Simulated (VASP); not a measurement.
# Sb (a cell with a defect) in VASP: single point with LDA

Aim: the single point of Sb (a cell with a defect) with LDA.

Program: VASP 6.6.1. These are calculated values, not measurements. Logs are shortened: lines on timing, memory, paths and dates and some standing lists are left out, and cuts for length are marked.

### 1 The cell of the first run

The cell holds a defect, 53 atoms: a = 10.064 Å, b = 10.064 Å, c = 16.410 Å, α = 90.00°, β = 90.00°, γ = 120.00°.

### 2 Single point, LDA

File INCAR:

```
PREC = Accurate
ENCUT = 520
EDIFF = 1E-6
ISMEAR = 0
SIGMA = 0.02
LREAL = Auto
LASPH = T
NELM = 60
ALGO = Normal
ISIF = 2
LWAVE = F
LCHARG = T
GGA = CA
LELF = T
LVHAR = T
NBANDS = 164
LUSENCCL = F
```

File KPOINTS:

```
Automatic mesh
0
Gamma
  3 3 2
```

File POSCAR:

```
Sb
1.0
   10.0635972558      0.0000000000      0.0000000000
   -5.0317986279      8.7153308769      0.0000000000
    0.0000000000      0.0000000000     16.4104819500
Sb
53
Direct
    0.2222222222      0.1111111111      0.5833333333
    0.2222222222      0.1111111111      0.9166666667
    0.2222222222      0.4444444444      0.2500000000
    0.2222222222      0.4444444444      0.5833333333
    0.2222222222      0.4444444444      0.9166666667
    0.2222222222      0.7777777778      0.2500000000
    0.2222222222      0.7777777778      0.5833333333
    0.2222222222      0.7777777778      0.9166666667
    0.5555555556      0.1111111111      0.2500000000
    0.5555555556      0.1111111111      0.5833333333
    0.5555555556      0.1111111111      0.9166666667
    0.5555555556      0.4444444444      0.2500000000
    0.5555555556      0.4444444444      0.5833333333
    0.5555555556      0.4444444444      0.9166666667
    0.5555555556      0.7777777778      0.2500000000
    0.5555555556      0.7777777778      0.5833333333
    0.5555555556      0.7777777778      0.9166666667
    0.8888888889      0.1111111111      0.2500000000
    0.8888888889      0.1111111111      0.5833333333
    0.8888888889      0.1111111111      0.9166666667
    0.8888888889      0.4444444444      0.2500000000
    0.8888888889      0.4444444444      0.5833333333
    0.8888888889      0.4444444444      0.9166666667
    0.8888888889      0.7777777778      0.2500000000
    0.8888888889      0.7777777778      0.5833333333
    0.8888888889      0.7777777778      0.9166666667
    0.1111111111      0.2222222222      0.0833333333
    0.1111111111      0.2222222222      0.4166666667
    0.1111111111      0.2222222222      0.7500000000
    0.1111111111      0.5555555556      0.0833333333
    0.1111111111      0.5555555556      0.4166666667
    0.1111111111      0.5555555556      0.7500000000
    0.1111111111      0.8888888889      0.0833333333
    0.1111111111      0.8888888889      0.4166666667
    0.1111111111      0.8888888889      0.7500000000
    0.4444444444      0.2222222222      0.0833333333
    0.4444444444      0.2222222222      0.4166666667
    0.4444444444      0.2222222222      0.7500000000
    0.4444444444      0.5555555556      0.0833333333
    0.4444444444      0.5555555556      0.4166666667
    0.4444444444      0.5555555556      0.7500000000
    0.4444444444      0.8888888889      0.0833333333
    0.4444444444      0.8888888889      0.4166666667
    0.4444444444      0.8888888889      0.7500000000
    0.7777777778      0.2222222222      0.0833333333
    0.7777777778      0.2222222222      0.4166666667
    0.7777777778      0.2222222222      0.7500000000
    0.7777777778      0.5555555556      0.0833333333
    0.7777777778      0.5555555556      0.4166666667
    0.7777777778      0.5555555556      0.7500000000
    0.7777777778      0.8888888889      0.0833333333
    0.7777777778      0.8888888889      0.4166666667
    0.7777777778      0.8888888889      0.7500000000
```

Potentials or basis: VASP PAW LDA potentials, release 64 (Sb).

On the command line:

```sh
$ cat potpaw_LDA.64/Sb/POTCAR > POTCAR
$ mpirun -np 1 vasp_std > vasp.out
```

OUTCAR:

```text
PREC = Accurate
   ENCUT = 520
   EDIFF = 1E-6
   ISMEAR = 0
   LREAL = Auto
   LASPH = T
   NELM = 60
   ISIF = 2
   GGA = CA

 ion  position               nearest neighbor table
   1  0.222  0.111  0.583-  34 3.35  37 3.35  28 3.35  35 3.35  38 3.35  29 3.35   4 3.35   7 3.35
                            25 3.35  19 3.35  13 3.35  10 3.35
   2  0.222  0.111  0.917-  33 3.35  36 3.35  27 3.35  35 3.35  38 3.35  29 3.35   5 3.35   8 3.35
                            26 3.35  20 3.35  14 3.35  11 3.35
   3  0.222  0.444  0.250-  27 3.35  28 3.35  39 3.35  40 3.35  30 3.35  31 3.35  18 3.35  21 3.35
                             6 3.35  15 3.35  12 3.35
   4  0.222  0.444  0.583-  28 3.35  40 3.35  31 3.35  29 3.35  41 3.35  32 3.35   1 3.35  19 3.35
                            22 3.35   7 3.35  16 3.35  13 3.35
   5  0.222  0.444  0.917-  27 3.35  39 3.35  30 3.35  29 3.35  41 3.35  32 3.35   2 3.35  20 3.35
                            23 3.35   8 3.35  17 3.35  14 3.35
   6  0.222  0.778  0.250-  30 3.35  31 3.35  42 3.35  43 3.35  33 3.35  34 3.35  24 3.35  21 3.35
                             9 3.35   3 3.35  15 3.35
   7  0.222  0.778  0.583-  31 3.35  43 3.35  34 3.35  32 3.35  44 3.35  35 3.35   1 3.35  25 3.35
                            22 3.35  10 3.35   4 3.35  16 3.35
   8  0.222  0.778  0.917-  30 3.35  42 3.35  33 3.35  32 3.35  44 3.35  35 3.35   2 3.35  26 3.35
                            23 3.35  11 3.35   5 3.35  17 3.35
   9  0.556  0.111  0.250-  42 3.35  43 3.35  45 3.35  46 3.35  36 3.35  37 3.35  12 3.35  21 3.35
[... 75 lines left out ...]
  47  0.778  0.222  0.750-  22 3.35  23 3.35  10 3.35  11 3.35  19 3.35  20 3.35  53 3.35  29 3.35
                            44 3.35  32 3.35  50 3.35  38 3.35
  48  0.778  0.556  0.083-  26 3.35  14 3.35  23 3.35  24 3.35  12 3.35  21 3.35  51 3.35  33 3.35
                            30 3.35  45 3.35  36 3.35  39 3.35
  49  0.778  0.556  0.417-  25 3.35  13 3.35  22 3.35  24 3.35  12 3.35  21 3.35  52 3.35  34 3.35
                            31 3.35  46 3.35  37 3.35  40 3.35
  50  0.778  0.556  0.750-  25 3.35  26 3.35  13 3.35  14 3.35  22 3.35  23 3.35  53 3.35  35 3.35
                            32 3.35  47 3.35  38 3.35  41 3.35
  51  0.778  0.889  0.083-  20 3.35  17 3.35  26 3.35  18 3.35  15 3.35  24 3.35  48 3.35  45 3.35
                            27 3.35  33 3.35  39 3.35  42 3.35
  52  0.778  0.889  0.417-  19 3.35  16 3.35  25 3.35  18 3.35  15 3.35  24 3.35  49 3.35  46 3.35
                            28 3.35  34 3.35  40 3.35  43 3.35
  53  0.778  0.889  0.750-  19 3.35  20 3.35  16 3.35  17 3.35  25 3.35  26 3.35  50 3.35  47 3.35
                            29 3.35  35 3.35  41 3.35  44 3.35

  LATTYP: Found a hexagonal cell.
 ALAT       =    10.0635972558
 C/A-ratio  =     1.6306775334

  Lattice vectors:

 A1 = (  10.0635972558,   0.0000000000,   0.0000000000)
 A2 = (  -5.0317986279,   8.7153308769,   0.0000000000)
 A3 = (   0.0000000000,   0.0000000000,  16.4104819500)

Analysis of symmetry for initial positions (statically):
=====================================================================
 Subroutine PRICEL returns:
 Original cell was already a primitive cell.

 Routine SETGRP: Setting up the symmetry group for a
 hexagonal supercell.

 Subroutine GETGRP returns: Found 12 space group operations
 (whereof  2 operations were pure point group operations)
 out of a pool of 24 trial point group operations.

The static configuration has the point symmetry C_1h.
 The point group associated with its full space group is D_3h.

Analysis of symmetry for dynamics (positions and initial velocities):
=====================================================================
 Subroutine PRICEL returns:
 Original cell was already a primitive cell.

 Routine SETGRP: Setting up the symmetry group for a
 hexagonal supercell.

 Subroutine GETGRP returns: Found 12 space group operations
 (whereof  2 operations were pure point group operations)
 out of a pool of 24 trial point group operations.

The dynamic configuration has the point symmetry C_1h.
 The point group associated with its full space group is D_3h.

 Subroutine INISYM returns: Found 12 space group operations
 (whereof  2 operations are pure point group operations),
 and found     1 'primitive' translations

----------------------------------------------------------------------------------------

                                     Primitive cell

  volume of cell :    1439.3237

[... 125 lines left out ...]
 generate k-points for:    3    3    2

 Generating k-lattice:

  Cartesian coordinates                     Fractional coordinates (reciprocal lattice)
     0.033122682  0.019123389 -0.000000000     0.333333333 -0.000000000  0.000000000
     0.000000000  0.038246779  0.000000000     0.000000000  0.333333333  0.000000000
     0.000000000 -0.000000000  0.030468331     0.000000000  0.000000000  0.500000000

  Length of vectors
     0.038246779  0.038246779  0.030468331

  Shift w.r.t. Gamma in fractional coordinates (k-lattice)
     0.000000000  0.000000000  0.000000000

 Subroutine IBZKPT returns following result:
 ===========================================

 Found      6 irreducible k-points:

 Following reciprocal coordinates:
            Coordinates               Weight
  0.000000  0.000000  0.000000      1.000000
  0.333333  0.000000  0.000000      6.000000
  0.333333  0.333333  0.000000      2.000000
  0.000000  0.000000  0.500000      1.000000
  0.333333  0.000000  0.500000      6.000000
  0.333333  0.333333  0.500000      2.000000
   k-points           NKPTS =      6   k-points in BZ     NKDIM =      6   number of bands    NBANDS=    164
   number of dos      NEDOS =    301   number of ions     NIONS =     53
   total plane-waves  NPLWV = 806400
   dimension x,y,z NGX =    80 NGY =   80 NGZ =  126
   dimension x,y,z NGXF=   160 NGYF=  160 NGZF=  252
   ions per type =              53
   NGX,Y,Z   is equivalent  to a cutoff of  13.22, 13.22, 12.76 a.u.
   NGXF,Y,Z  is equivalent  to a cutoff of  26.43, 26.43, 25.53 a.u.
 SYSTEM =  unknown system
   PREC   = accura    normal or accurate (medium, high low for compatibility)
   ISTART =      0    job   : 0-new  1-cont  2-samecut
   ICHARG =      2    charge: 1-file 2-atom 10-const
   ISPIN  =      1    spin polarized calculation?
   LNONCOLLINEAR =      F non collinear calculations
   LSORBIT =      F    spin-orbit coupling
   LASPH  =      T    aspherical Exc in radial PAW
   ENCUT  =  520.0 eV  38.22 Ry    6.18 a.u.  18.71 18.71 30.51*2*pi/ulx,y,z
   NELM   =     60;   NELMIN=  2; NELMDL= -5     # of ELM steps
   EDIFF  = 0.1E-05   stopping-criterion for ELM
   LREAL  =      T    real-space projection
   EDIFFG = 0.1E-04   stopping-criterion for IOM
   NSW    =      0    number of steps for IOM
   IBRION =     -1    ionic relax: 0-MD 1-quasi-New 2-CG
   NFREE  =      0    steps in history (QN), initial steepest desc. (CG)
   ISIF   =      2    stress and relaxation
   ISYM   =      2    0-nonsym 1-usesym 2-fastsym
   POTIM  = 0.5000    time-step for ionic-motion
   TEBEG  =    0.0;   TEEND  =   0.0 temperature during run
   PSTRESS=    0.0 pullay stress
   NELECT =     265.0000    total number of electrons
   NUPDOWN=      -1.0000    fix difference up-down
   EMIN   =  10.00;   EMAX   =-10.00  energy-range for DOS
   EFERMI =   0.00;   METHOD = LEGACY
   ISMEAR =     0;   SIGMA  =   0.02  broadening in eV -4-tet -1-fermi 0-gaus
   EFERMI_NEDOS =   21; number of points for ismear=-14 and -15
   IALGO  =     38    algorithm
   IMIX   =      4    mixing-type and parameters
     AMIX     =   0.40;   BMIX     =  1.00
     AMIX_MAG =   1.60;   BMIX_MAG =  1.00
  volume/ion in A,a.u.               =      27.16       183.26
  Fermi-wavevector in a.u.,A,eV,Ry     =   0.931331  1.759960 11.801381  0.867377
  Thomas-Fermi vector in A             =   2.057813
   LORBIT       =      0    0 simple, 1 ext, 2 COOP (PROOUT), +10 PAW based schemes
   GGA     = CA    functional components
   LHFCALC =     F    Hartree Fock is set to
   AEXX    =    0.0000 exact exchange contribution
   IVDW    =     0    specifies the selected vdW correction
   LEPSILON=     F    determine dielectric tensor
   LRPA    =     F    only Hartree local field effects (RPA)
 non-spin polarized calculation
 Gauss-broadening in eV      SIGMA  =   0.02
  energy-cutoff  :      520.00
  volume of cell :     1439.32
 maximum number of plane-waves:     38846
 NGX is ok and might be reduce to    80

 number of electron     264.9999999 magnetization

 Free energy of the ion-electron system (eV)
  ---------------------------------------------------
  ext. energy  EPLUGINS =         0.00000000
  ---------------------------------------------------
  free energy    TOTEN  =      -242.07266223 eV

  energy without entropy =     -242.06811413  energy(sigma->0) =     -242.07038818

 E-fermi :   8.3044     XC(G=0): -10.3122

 val. band max:        8.2907279830   @ k =   0.3333   0.3333   0.0000
 cond. band min:       8.3191974139   @ k =   0.3333   0.0000   0.0000
 fundamental gap:      0.0284694310
 Fermi energy:         8.3043840297

 k-point     1 :       0.0000    0.0000    0.0000
  band No.  band energies     occupation
      1      -4.6753      2.00000
      2      -4.1562      2.00000
      3      -4.0670      2.00000
      4      -2.8129      2.00000
      5      -2.8024      2.00000
      6      -2.8024      2.00000
[... 871 lines left out ...]
    143       8.7849      0.00000
    144       8.9201      0.00000
 [bands above 144 left out]

------------------------ aborting loop because EDIFF is reached ----------------------------------------

  FORCE on cell =-STRESS in cart. coord.  units (eV):
  Direction    XX          YY          ZZ          XY          YZ          ZX
  --------------------------------------------------------------------------------------
  -------------------------------------------------------------------------------------
  Total      -24.1424558    -24.1424558    -26.2056649     -0.0000000     -0.0000000     -0.0000000
  in kB      -26.8740774    -26.8740774    -29.1707303     -0.0000000     -0.0000000     -0.0000000
  external PRESSURE =     -27.6396284 kB  Pullay stress =       0.0000000 kB

 VOLUME and BASIS-vectors are now :
 -----------------------------------------------------------------------------
  energy-cutoff  :      520.00
  volume of cell :     1439.32
      direct lattice vectors                 reciprocal lattice vectors
    10.063597256  0.000000000  0.000000000     0.099368046  0.057370168 -0.000000000
    -5.031798628  8.715330877  0.000000000     0.000000000  0.114740337  0.000000000
     0.000000000  0.000000000 16.410481950     0.000000000 -0.000000000  0.060936662

 POSITION                                       TOTAL-FORCE (eV/Angst)
 -----------------------------------------------------------------------------------
      1.67727      0.96837      9.57278         0.000000     -0.000000     -0.072666
      1.67727      0.96837     15.04294         0.000000     -0.000000      0.072666
      0.00000      3.87348      4.10262         0.122888     -0.234357     -0.000000
      0.00000      3.87348      9.57278         0.060377     -0.000386     -0.052463
      0.00000      3.87348     15.04294         0.060377     -0.000386      0.052463
     -1.67727      6.77859      4.10262        -0.141515      0.223602     -0.000000
[... 45 lines left out ...]
      3.35453      7.74696      6.83770        -0.062036     -0.035816      0.027587
      3.35453      7.74696     12.30786        -0.009454     -0.005458     -0.000000
 -----------------------------------------------------------------------------------
    total drift:                               -0.000001     -0.000000     -0.000000

  FREE ENERGIE OF THE ION-ELECTRON SYSTEM (eV)
  ---------------------------------------------------
  free  energy   TOTEN  =      -242.0726622250 eV

  energy  without entropy=     -242.0681141309  energy(sigma->0) =     -242.07038818
```

It took 1.9 min on 1 × NVIDIA H100 80GB with 1 thread of Intel Xeon 8481C, shared host; peak memory 2.3 GiB.

What came out:

| Property | Result |
| --- | --- |
| Free energy | -242.0727 eV |
| Pressure | -2.8 GPa |
| Largest force | 0.265 eV/Å |
| Band gap on the k mesh | zero (an odd number of electrons rules out a gap without spin polarisation) |

Forces on the atoms (eV/Å):
```
Sb   0.000  0.000 -0.073
Sb   0.000  0.000  0.073
Sb   0.123 -0.234  0.000
Sb   0.060  0.000 -0.052
Sb   0.060  0.000  0.052
Sb  -0.142  0.224  0.000
Sb   0.030  0.052 -0.052
Sb   0.030  0.052  0.052
Sb  -0.264  0.011  0.000
Sb  -0.031 -0.052 -0.052
Sb  -0.031 -0.052  0.052
Sb  -0.123 -0.234  0.000
Sb  -0.060  0.000 -0.052
Sb  -0.060  0.000  0.052
Sb   0.000  0.000  0.000
Sb   0.000  0.000 -0.122
Sb   0.000  0.000  0.122
Sb   0.264  0.011  0.000
Sb   0.031 -0.052 -0.052
Sb   0.031 -0.052  0.052
Sb   0.000  0.000  0.000
Sb   0.000  0.000 -0.060
Sb   0.000  0.000  0.060
Sb   0.142  0.224  0.000
Sb  -0.030  0.052 -0.052
Sb  -0.030  0.052  0.052
Sb   0.045 -0.026  0.068
Sb   0.045 -0.026 -0.068
Sb   0.010 -0.006  0.000
Sb   0.006  0.003  0.023
Sb   0.006  0.003 -0.023
Sb  -0.009 -0.005  0.000
Sb   0.000  0.052  0.068
Sb   0.000  0.052 -0.068
Sb   0.000  0.012  0.000
Sb  -0.045 -0.026  0.068
Sb  -0.045 -0.026 -0.068
Sb  -0.010 -0.006  0.000
Sb   0.000  0.072 -0.028
Sb   0.000  0.072  0.028
Sb   0.000  0.011  0.000
Sb   0.062 -0.036 -0.028
Sb   0.062 -0.036  0.028
Sb   0.009 -0.005  0.000
Sb   0.000 -0.007  0.023
Sb   0.000 -0.007 -0.023
Sb   0.000  0.010  0.000
Sb  -0.006  0.003  0.023
Sb  -0.006  0.003 -0.023
Sb   0.009 -0.005  0.000
Sb  -0.062 -0.036 -0.028
Sb  -0.062 -0.036  0.028
Sb  -0.009 -0.005  0.000
```

Stress tensor (GPa, compression positive):
```
-2.69  0.00  0.00
 0.00 -2.69  0.00
 0.00  0.00 -2.92
```

Caveat: spin-orbit coupling is left out, which moves the levels of the heavy elements; an odd number of electrons without spin polarisation forces a metal; a magnetic or distorted state may lie lower.

The gap in the log of VASP goes by the Fermi energy; the results here count the filled bands.